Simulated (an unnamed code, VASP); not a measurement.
# Two plane-wave programs on TaSi3

```xyz
8
Lattice="0.0000 4.1800 4.1800 4.1800 0.0000 4.1800 4.1800 4.1800 0.0000" Properties=species:S:1:pos:R:3 pbc="T T T"
Ta    4.1800    4.1800    4.1800
Ta    6.2701    6.2701    6.2701
Si    6.6379    4.1800    4.1800
Si    1.7222    4.1800    4.1800
Si    4.1800    4.1800    6.6379
Si    4.1800    4.1800    1.7222
Si    4.1800    1.7222    4.1800
Si    4.1800    6.6379    4.1800
```

Alike in both runs: task relaxation of cell and atoms; functional PBE; k mesh 8 × 8 × 8; occupations gaussian, width 0.1 eV; no spin polarisation.

```csv
,VASP,unnamed code
version,VASP 6.6.1,unnamed code
potentials or method,"VASP PAW PBE potentials, release 64 (Ta_pv, Si)","scalar-relativistic, plane waves, PAW"
plane-wave cutoff (eV),500,420
valence electrons in the cell,46,50
```

|  | VASP | unnamed code | unnamed code less VASP |
| --- | --- | --- | --- |
| gap on the k mesh at the Fermi level, each at its own relaxed structure (eV) | none | none | - |
| relaxed volume (Å³/atom) | 18.26 | 18.26 | -0.001 |
| relaxed length of the cell vector where the two differ most in proportion (Å) | 5.911 | 5.911 | -0.0001 |

A gap of «none» marks a metal or a gap that the smearing closes. VASP's potentials hold 46 valence electrons a cell and the unnamed code's 50, so a difference there can come from the potentials and not from the codes.

Neither program's run includes spin-orbit coupling. Noted on VASP's run: the relaxation stopped at its first step, so nothing moved.

Cost of the runs:

- unnamed code: 23 s of wall time on 1 thread of an Intel Xeon 6975P-C (Granite Rapids), started by `dft run input.yaml --threads 1 --pin off --max-ram 2560MiB --backend cpu --events-out ev --progress --plain --runs-dir out`.

Each run was timed once on a host shared with other jobs, which can slow it. The unnamed code's time covers its whole relaxation, of 3 steps. The unnamed code was a development build. These times show the scale of the cost.
